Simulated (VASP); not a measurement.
A run of VASP 6.6.1 is set up as follows.

File INCAR:

```
PREC = Accurate ; ENCUT = 750
EDIFF = 1E-6 ; ISMEAR = -1
SIGMA = 0.1 ; LREAL = F
LASPH = T ; NELM = 120
ALGO = Normal ; ISIF = 2
LWAVE = F ; LCHARG = T
GGA = PS ; LELF = T
LVHAR = T ; NBANDS = 8
GGA_COMPAT = F
```

KPOINTS

```
Automatic mesh
0
Gamma
  16 16 16
```

File POSCAR:

```
Li
1.0
    0.0000000000      2.1665783745      2.1665783745
    2.1665783745      0.0000000000      2.1665783745
    2.1665783745      2.1665783745      0.0000000000
Li
1
Direct
    0.0000000000      0.0000000000      0.0000000000
```

Potentials or basis: VASP PAW PBE potentials, release 64 (Li_sv).

Run with:

```console
$ cat potpaw_PBE.64/Li_sv/POTCAR > POTCAR
$ mpirun -np 1 vasp_std > vasp.out
```

Task: What does it give for the pressure?

Result: -0.2 GPa.

Task: What does it give for the band gap on the k mesh?

Result: Zero (an odd number of electrons rules out a gap without spin polarisation).

Caveat: the PAW data sets were made with another functional, which shifts forces and pressure a little.

The PBEsol single point behind this took 29 s of wall time on one MPI rank of Intel Xeon (Emerald Rapids). The host was shared with other jobs.
